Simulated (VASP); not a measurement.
# ZnSe (F-43m) in VASP: a series of runs

ZnSe is run at these levels: LDA; tasks: vibrations by perturbation theory.

All numbers are computed with VASP 6.6.1; they aren't measurements. Logs are shortened: lines on timing, memory, paths and dates and some standing lists are left out, and cuts for length are marked.

**1. The cell of the first run**

It takes space group F-43m (No. 216, cubic). The conventional cell has a = 5.623 Å, b = 5.623 Å, c = 5.623 Å, α = 90.00°, β = 90.00°, γ = 90.00°. Within 3.2 Å of Zn (site symmetry -43m) lie 4 Se at 2.43 Å. Se (site symmetry -43m) has 4 Zn at 2.43 Å within 3.2 Å.

**2. Vibrations by perturbation theory, LDA (22.22 Å³/atom)**

Input file INCAR:

```
ALGO     = Normal         # electronic algorithm
EDIFF    = 1E-8           # SCF threshold, eV
ENCUT    = 520            # plane-wave cutoff, eV
GGA      = CA             # functional
IBRION   = 8              # ionic algorithm
ISIF     = 2              # what is computed and relaxed
ISMEAR   = 0              # smearing method
LASPH    = T              # aspherical terms in the spheres
LCHARG   = F              # write CHGCAR
LREAL    = F              # projectors in reciprocal space
LWAVE    = F              # write WAVECAR
NELM     = 80             # most SCF steps
NSW      = 1              # ionic steps
PREC     = Accurate       # precision mode
SIGMA    = 0.01           # smearing width, eV
```

Input file KPOINTS:

```
k-points
0
Gamma
  8 8 8
```

Input file POSCAR:

```
ZnSe
1.0
    0.0000000000      2.8113228044      2.8113228044
    2.8113228044      0.0000000000      2.8113228044
    2.8113228044      2.8113228044      0.0000000000
Zn Se
1 1
Direct
    0.0000000000      0.0000000000      0.0000000000
    0.7500000000      0.7500000000      0.7500000000
```

Potentials or basis: VASP PAW LDA potentials, release 64 (Zn, Se).

Run with:

```bash
$ cat potpaw_LDA.64/Zn/POTCAR potpaw_LDA.64/Se/POTCAR > POTCAR
$ mpirun -np 1 vasp_std > vasp.out
```

OUTCAR:

```text
EDIFF = 1E-8
   ENCUT = 520
   GGA = CA
   IBRION = 8
   ISIF = 2
   ISMEAR = 0
   LASPH = T
   LREAL = F
   NELM = 80
   NSW = 1
   PREC = Accurate

 ion  position               nearest neighbor table
   1  0.000  0.000  0.000-   2 2.43   2 2.43   2 2.43   2 2.43
   2  0.750  0.750  0.750-   1 2.43   1 2.43   1 2.43   1 2.43

  LATTYP: Found a face centered cubic cell.
 ALAT       =     5.6226456088

  Lattice vectors:

 A1 = (   0.0000000000,   2.8113228044,   2.8113228044)
 A2 = (   2.8113228044,   0.0000000000,   2.8113228044)
 A3 = (   2.8113228044,   2.8113228044,   0.0000000000)

Analysis of symmetry for initial positions (statically):
=====================================================================
 Subroutine PRICEL returns:
 Original cell was already a primitive cell.

 Routine SETGRP: Setting up the symmetry group for a
 face centered cubic supercell.

 Subroutine GETGRP returns: Found 24 space group operations
 (whereof 24 operations were pure point group operations)
 out of a pool of 48 trial point group operations.

The static configuration has the point symmetry T_d .

Analysis of symmetry for dynamics (positions and initial velocities):
=====================================================================
 Subroutine PRICEL returns:
 Original cell was already a primitive cell.

 Routine SETGRP: Setting up the symmetry group for a
 face centered cubic supercell.

 Subroutine GETGRP returns: Found 24 space group operations
 (whereof 24 operations were pure point group operations)
 out of a pool of 48 trial point group operations.

The dynamic configuration has the point symmetry T_d .

 Subroutine INISYM returns: Found 24 space group operations
 (whereof 24 operations are pure point group operations),
 and found     1 'primitive' translations

----------------------------------------------------------------------------------------

                                     Primitive cell

  volume of cell :      44.4388

  direct lattice vectors                    reciprocal lattice vectors
     0.000000000  2.811322804  2.811322804    -0.177852219  0.177852219  0.177852219
     2.811322804  0.000000000  2.811322804     0.177852219 -0.177852219  0.177852219
     2.811322804  2.811322804  0.000000000     0.177852219  0.177852219 -0.177852219

  length of vectors
     3.975810838  3.975810838  3.975810838     0.308049080  0.308049080  0.308049080

  position of ions in fractional coordinates (direct lattice)
     0.000000000  0.000000000  0.000000000
     0.750000000  0.750000000  0.750000000

  ion indices of the primitive-cell ions
   primitive index   ion index
                 1           1
                 2           2

----------------------------------------------------------------------------------------

 KPOINTS: k-points

Automatic generation of k-mesh.
 Grid dimensions read from file:
 generate k-points for:    8    8    8

 Generating k-lattice:

  Cartesian coordinates                     Fractional coordinates (reciprocal lattice)
    -0.022231527  0.022231527  0.022231527     0.125000000  0.000000000  0.000000000
     0.022231527 -0.022231527  0.022231527     0.000000000  0.125000000  0.000000000
     0.022231527  0.022231527 -0.022231527     0.000000000  0.000000000  0.125000000

  Length of vectors
     0.038506135  0.038506135  0.038506135

  Shift w.r.t. Gamma in fractional coordinates (k-lattice)
     0.000000000  0.000000000  0.000000000

 Subroutine IBZKPT returns following result:
 ===========================================

 Found     29 irreducible k-points:

 Following reciprocal coordinates:
            Coordinates               Weight
  0.000000  0.000000  0.000000      1.000000
  0.125000  0.000000  0.000000      8.000000
  0.250000  0.000000  0.000000      8.000000
  0.375000  0.000000  0.000000      8.000000
  0.500000  0.000000  0.000000      4.000000
  0.125000  0.125000  0.000000      6.000000
[... 16 lines left out ...]
  0.500000  0.250000  0.125000     48.000000
 -0.375000  0.250000  0.125000     24.000000
 [... further k-points ...]
   k-points           NKPTS =     29   k-points in BZ     NKDIM =     29   number of bands    NBANDS=     13
   number of dos      NEDOS =    301   number of ions     NIONS =      2
[... 19 lines left out ...]
   NSW    =      1    number of steps for IOM
   IBRION =      8    ionic relax: 0-MD 1-quasi-New 2-CG
   NFREE  =      0    steps in history (QN), initial steepest desc. (CG)
   ISIF   =      2    stress and relaxation
   ISYM   =      2    0-nonsym 1-usesym 2-fastsym
   POTIM  = 0.5000    time-step for ionic-motion
   TEBEG  =    0.0;   TEEND  =   0.0 temperature during run
   PSTRESS=    0.0 pullay stress
   NELECT =      18.0000    total number of electrons
   NUPDOWN=      -1.0000    fix difference up-down
   EMIN   =  10.00;   EMAX   =-10.00  energy-range for DOS
   EFERMI =   0.00;   METHOD = LEGACY
   ISMEAR =     0;   SIGMA  =   0.01  broadening in eV -4-tet -1-fermi 0-gaus
   EFERMI_NEDOS =   21; number of points for ismear=-14 and -15
   IALGO  =     38    algorithm
   IMIX   =      4    mixing-type and parameters
     AMIX     =   0.40;   BMIX     =  1.00
     AMIX_MAG =   1.60;   BMIX_MAG =  1.00
  volume/ion in A,a.u.               =      22.22       149.94
  Fermi-wavevector in a.u.,A,eV,Ry     =   1.211281  2.288989 19.962495  1.467202
  Thomas-Fermi vector in A             =   2.346802
   LORBIT       =      0    0 simple, 1 ext, 2 COOP (PROOUT), +10 PAW based schemes
   GGA     = CA    functional components
   LHFCALC =     F    Hartree Fock is set to
   AEXX    =    0.0000 exact exchange contribution
   IVDW    =     0    specifies the selected vdW correction
   LEPSILON=     F    determine dielectric tensor
   LRPA    =     F    only Hartree local field effects (RPA)
 non-spin polarized calculation
 Gauss-broadening in eV      SIGMA  =   0.01
  energy-cutoff  :      520.00
  volume of cell :       44.44
 maximum number of plane-waves:      1243
 NGX is ok and might be reduce to    30

--------------------------------------- Ionic step        1  -------------------------------------------

 number of electron      17.9999996 magnetization

 Free energy of the ion-electron system (eV)
  ---------------------------------------------------
  ext. energy  EPLUGINS =         0.00000000
  ---------------------------------------------------
  free energy    TOTEN  =        -7.36638888 eV

  energy without entropy =       -7.36638888  energy(sigma->0) =       -7.36638888

 E-fermi :   1.8231     XC(G=0):  -9.8052

 val. band max:        1.7201490568   @ k =   0.0000   0.0000   0.0000
 cond. band min:       2.8863712205   @ k =   0.0000   0.0000   0.0000
 fundamental gap:      1.1662221636
 Fermi energy:         1.8231019738

 k-point     1 :       0.0000    0.0000    0.0000
  band No.  band energies     occupation
      1     -11.7253      2.00000
      2      -5.0462      2.00000
      3      -5.0462      2.00000
      4      -5.0462      2.00000
      5      -4.6654      2.00000
      6      -4.6654      2.00000
      7       1.7201      2.00000
      8       1.7201      2.00000
      9       1.7201      2.00000
     10       2.8864      0.00000
     11       7.4147      0.00000
     12       7.4147      0.00000
     13       7.4147      0.00000
[... 354 lines left out ...]
  band No.  band energies     occupation
      1     -10.7500      2.00000
      2      -4.9414      2.00000
      3      -4.9013      2.00000
      4      -4.7009      2.00000
      5      -4.6583      2.00000
      6      -4.4411      2.00000
      7      -3.3712      2.00000
      8      -0.8156      2.00000
      9       0.1777      2.00000
     10       5.8885      0.00000
     11       7.1055      0.00000
     12       9.0811      0.00000
     13      10.3238      0.00000

 [... further k-points ...]
[... 5 lines left out ...]
  --------------------------------------------------------------------------------------
  -------------------------------------------------------------------------------------
  Total       -0.4571747     -0.4571747     -0.4571747     -0.0000000      0.0000000      0.0000000
  in kB      -16.4827857    -16.4827857    -16.4827857     -0.0000000      0.0000000      0.0000000
  external PRESSURE =     -16.4827857 kB  Pullay stress =       0.0000000 kB

 VOLUME and BASIS-vectors are now :
 -----------------------------------------------------------------------------
  energy-cutoff  :      520.00
  volume of cell :       44.44
      direct lattice vectors                 reciprocal lattice vectors
     0.000000000  2.811322804  2.811322804    -0.177852219  0.177852219  0.177852219
     2.811322804  0.000000000  2.811322804     0.177852219 -0.177852219  0.177852219
     2.811322804  2.811322804  0.000000000     0.177852219  0.177852219 -0.177852219

 POSITION                                       TOTAL-FORCE (eV/Angst)
 -----------------------------------------------------------------------------------
      0.00000      0.00000      0.00000        -0.000000      0.000000      0.000000
      4.21698      4.21698      4.21698         0.000000     -0.000000     -0.000000
 -----------------------------------------------------------------------------------
    total drift:                                0.000000      0.000000      0.000000

  FREE ENERGIE OF THE ION-ELECTRON SYSTEM (eV)
  ---------------------------------------------------
  free  energy   TOTEN  =        -7.3663888819 eV

  energy  without entropy=       -7.3663888819  energy(sigma->0) =       -7.36638888

[... ionic steps 2 to 3 ...]

--------------------------------------- Ionic step        4  -------------------------------------------

------------------------ aborting loop because EDIFF is reached ----------------------------------------

[... ionic steps 5 to 6 ...]

--------------------------------------- Ionic step        7  -------------------------------------------

 Free energy of the ion-electron system (eV)
  ---------------------------------------------------
  ---------------------------------------------------
  free energy    TOTEN  =        -0.08251142 eV

  energy without entropy =       -0.08251142

------------------------ aborting loop because EDIFF is reached ----------------------------------------

 INTERNAL STRAIN TENSOR  FOR ION    2  DIRECTION 1   (eV/Angst):
 -----------------------------------------------------------------------------
    -0.01977  0.00000  0.00000
     0.00000  0.01564  5.19763
     0.00000  5.19763  0.01564

 INTERNAL STRAIN TENSOR FOR ION    2 for displacements in x,y,z  (eV/Angst):
          X           Y           Z          XY          YZ          ZX
  --------------------------------------------------------------------------------
  x     0.00000     0.00000     0.00000     0.00000     5.19763     0.00000
  y     0.00000     0.00000     0.00000     0.00000     0.00000     5.19763
  z     0.00000     0.00000     0.00000     5.19763     0.00000     0.00000

 SECOND DERIVATIVES (NOT SYMMETRIZED)
 ------------------------------------
               1X          1Y          1Z          2X          2Y          2Z
  1X    -5.720367    0.000000    0.000000    5.720367    0.000000    0.000000
  1Y     0.000000   -5.720367    0.000000    0.000000    5.720367    0.000000
  1Z     0.000000    0.000000   -5.720367    0.000000    0.000000    5.720367
  2X     5.756806    0.000000    0.000000   -5.756806    0.000000    0.000000
  2Y     0.000000    5.756806    0.000000    0.000000   -5.756806    0.000000
  2Z     0.000000    0.000000    5.756806    0.000000    0.000000   -5.756806

 Eigenvectors and eigenvalues of the dynamical matrix
 ----------------------------------------------------

   1 f  =    6.260919 THz    39.338513 2PiTHz  208.841772 cm-1    25.893068 meV
             X         Y         Z           dx          dy          dz
      0.000000  0.000000  0.000000     0.000000    0.738532    0.000000
      4.216984  4.216984  4.216984     0.000000   -0.674218    0.000000
[... 21 lines left out ...]
   6 f/i=    0.009898 THz     0.062191 2PiTHz    0.330160 cm-1     0.040935 meV
             X         Y         Z           dx          dy          dz
      0.000000  0.000000  0.000000     0.000000    0.000000   -0.674218
      4.216984  4.216984  4.216984     0.000000    0.000000   -0.738532

--------------------------------------------------------------------------------------------------------

 ELASTIC MODULI CONTR FROM IONIC RELAXATION (kBar)
 Direction    XX          YY          ZZ          XY          YZ          ZX
 --------------------------------------------------------------------------------
 XX          -0.0000      0.0000      0.0000     -0.0000      0.0000     -0.0000
 YY           0.0000     -0.0000     -0.0000     -0.0000     -0.0000     -0.0000
 ZZ           0.0000     -0.0000     -0.0000      0.0000     -0.0000     -0.0000
 XY          -0.0000     -0.0000      0.0000   -170.1192      0.0000      0.0000
 YZ           0.0000     -0.0000     -0.0000      0.0000   -170.1192      0.0000
 ZX          -0.0000     -0.0000     -0.0000      0.0000      0.0000   -170.1192
 --------------------------------------------------------------------------------
```

Run time: 2.9 min. Hardware: 1 thread of Intel Xeon Platinum 8259CL at 2.50GHz (Skylake/Cascade Lake), shared host; peak memory 0.28 GiB.

What came out:

```
Highest phonon frequency at Γ, LO-TO splitting left out : 209 cm⁻¹
```

Phonon frequencies in cm⁻¹ (negative: imaginary):
```
              q point        frequencies
(0.000, 0.000, 0.000)  0 0 0 209 209 209
```

Caveat: the cell stands under pressure or tension, which shifts response properties.

**3. Vibrations by perturbation theory, LDA (22.22 Å³/atom)**

Input file INCAR:

```
SYSTEM = ZnSe
  PREC = Accurate
  ENCUT = 520
  EDIFF = 1E-8
  ISMEAR = 0
  SIGMA = 0.01
  LREAL = .False.
  LASPH = .True.
  NELM = 100
  ALGO = Normal
  ISIF = 2
  LWAVE = .False.
  LCHARG = .False.
  GGA = CA
  IBRION = 8
  NSW = 1
```

Input file KPOINTS:

```
regular mesh
0
Gamma
  8 8 8
  0 0 0
```

POSCAR is that of step 2.

Potentials or basis: VASP PAW LDA potentials, release 64 (Zn, Se).

Run with:

```bash
$ cat potpaw_LDA.64/Zn/POTCAR potpaw_LDA.64/Se/POTCAR > POTCAR
$ mpirun -np 1 vasp_std > vasp.out
```

OUTCAR:

```text
SYSTEM = ZnSe
   PREC = Accurate
   ENCUT = 520
   EDIFF = 1E-8
   ISMEAR = 0
   LREAL = .False.
   LASPH = .True.
   NELM = 100
   ISIF = 2
   GGA = CA
   IBRION = 8
   NSW = 1

 ion  position               nearest neighbor table
   1  0.000  0.000  0.000-   2 2.43   2 2.43   2 2.43   2 2.43
   2  0.750  0.750  0.750-   1 2.43   1 2.43   1 2.43   1 2.43

  LATTYP: Found a face centered cubic cell.
 ALAT       =     5.6226456088

  Lattice vectors:

 A1 = (   0.0000000000,   2.8113228044,   2.8113228044)
 A2 = (   2.8113228044,   0.0000000000,   2.8113228044)
 A3 = (   2.8113228044,   2.8113228044,   0.0000000000)

Analysis of symmetry for initial positions (statically):
=====================================================================
 Subroutine PRICEL returns:
 Original cell was already a primitive cell.

[... 615 lines left out ...]

 INTERNAL STRAIN TENSOR  FOR ION    2  DIRECTION 1   (eV/Angst):
 -----------------------------------------------------------------------------
    -0.01977  0.00000  0.00000
     0.00000  0.01564  5.19763
     0.00000  5.19763  0.01564

 INTERNAL STRAIN TENSOR FOR ION    2 for displacements in x,y,z  (eV/Angst):
          X           Y           Z          XY          YZ          ZX
  --------------------------------------------------------------------------------
  x     0.00000     0.00000     0.00000     0.00000     5.19763     0.00000
  y     0.00000     0.00000     0.00000     0.00000     0.00000     5.19763
  z     0.00000     0.00000     0.00000     5.19763     0.00000     0.00000

 SECOND DERIVATIVES (NOT SYMMETRIZED)
 ------------------------------------
               1X          1Y          1Z          2X          2Y          2Z
  1X    -5.720367    0.000000    0.000000    5.720367    0.000000    0.000000
  1Y     0.000000   -5.720367    0.000000    0.000000    5.720367    0.000000
  1Z     0.000000    0.000000   -5.720367    0.000000    0.000000    5.720367
  2X     5.756806    0.000000    0.000000   -5.756806    0.000000    0.000000
  2Y     0.000000    5.756806    0.000000    0.000000   -5.756806    0.000000
  2Z     0.000000    0.000000    5.756806    0.000000    0.000000   -5.756806

 Eigenvectors and eigenvalues of the dynamical matrix
 ----------------------------------------------------

   1 f  =    6.260919 THz    39.338513 2PiTHz  208.841772 cm-1    25.893068 meV
             X         Y         Z           dx          dy          dz
      0.000000  0.000000  0.000000     0.000000    0.738532    0.000000
      4.216984  4.216984  4.216984     0.000000   -0.674218    0.000000
[... 21 lines left out ...]
   6 f/i=    0.009898 THz     0.062191 2PiTHz    0.330160 cm-1     0.040935 meV
             X         Y         Z           dx          dy          dz
      0.000000  0.000000  0.000000     0.000000    0.000000   -0.674218
      4.216984  4.216984  4.216984     0.000000    0.000000   -0.738532

--------------------------------------------------------------------------------------------------------

 ELASTIC MODULI CONTR FROM IONIC RELAXATION (kBar)
 Direction    XX          YY          ZZ          XY          YZ          ZX
 --------------------------------------------------------------------------------
 XX          -0.0000      0.0000      0.0000     -0.0000      0.0000     -0.0000
 YY           0.0000     -0.0000     -0.0000     -0.0000     -0.0000     -0.0000
 ZZ           0.0000     -0.0000     -0.0000      0.0000     -0.0000     -0.0000
 XY          -0.0000     -0.0000      0.0000   -170.1192      0.0000      0.0000
 YZ           0.0000     -0.0000     -0.0000      0.0000   -170.1192      0.0000
 ZX          -0.0000     -0.0000     -0.0000      0.0000      0.0000   -170.1192
 --------------------------------------------------------------------------------
```

Run time: 2.8 min. Hardware: 1 thread of Intel Xeon Platinum 8259CL at 2.50GHz (Skylake/Cascade Lake), shared host; peak memory 0.28 GiB.

Results:

* Highest phonon frequency at Γ, LO-TO splitting left out: 209 cm⁻¹

Phonon frequencies in cm⁻¹ (negative: imaginary):
```csv
q point,frequencies
"(0.000, 0.000, 0.000)",0 0 0 209 209 209
```

Caveat: the cell stands under pressure or tension, which shifts response properties.
